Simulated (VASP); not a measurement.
Set up this calculation in VASP 6.6.1, as the native input.

```
Task                   : relaxation of cell and atoms
Functional             : PBE
Potentials or basis    : VASP PAW PBE potentials, release 64 (Be, Se)
Cutoff                 : 600 eV
k mesh                 : 6 × 6 × 6
Occupations            : gaussian, width 0.2 eV
Spin                   : no spin polarisation
Dipole correction      : no
Further INCAR settings : ALGO = Normal; EDIFF = 1e-07; IBRION = 2; EDIFFG = -0.08; NSW = 36; ISIF = 3
```

The structure of Be2Se lies in POSCAR:

```
Be2Se
1.0
    0.0000000000      2.7350000000      2.7350000000
    2.7350000000      0.0000000000      2.7350000000
    2.7350000000      2.7350000000      0.0000000000
Be Se
2 1
Direct
    0.2500000000      0.2500000000      0.2500000000
    0.7500000000      0.7500000000      0.7500000000
    0.0000000000      0.0000000000      0.0000000000
```

The input as run:

INCAR

```
PREC = Accurate
ENCUT = 600
EDIFF = 1E-7
ISMEAR = 0
SIGMA = 0.2
LREAL = False
LASPH = True
NELM = 120
ALGO = Normal
ISIF = 3
LWAVE = False
LCHARG = False
GGA = PE
IBRION = 2
NSW = 36
EDIFFG = -0.08
GGA_COMPAT = False
NELMIN = 4
```

KPOINTS

```
regular mesh
0
Gamma
  6 6 6
```

Potentials or basis: VASP PAW PBE potentials, release 64 (Be, Se).

Launch:

```bash
$ cat potpaw_PBE.64/Be/POTCAR potpaw_PBE.64/Se/POTCAR > POTCAR
$ mpirun -np 1 vasp_std > vasp.out
```

It gave:

```yaml
Relaxed_volume: 15.39 Å³/atom
Relaxed_cell: a = 4.027 Å, b = 4.027 Å, c = 4.027 Å, α = 60.00°, β = 60.00°, γ = 60.00°
Space_group_after_relaxing_to_0.1_Å: Fm-3m (No. 225)
Energy_gained_by_relaxing: 35.7 meV/atom
Ionic_steps: 3
Pressure_after_relaxing: -0.1 GPa
Band_gap_on_the_k_mesh: zero (bands 5 and 6 overlap by 1.63 eV)
```

Wall time 16 s on 1 thread of Intel Xeon 8481C, on a shared host, peak memory 0.19 GiB.
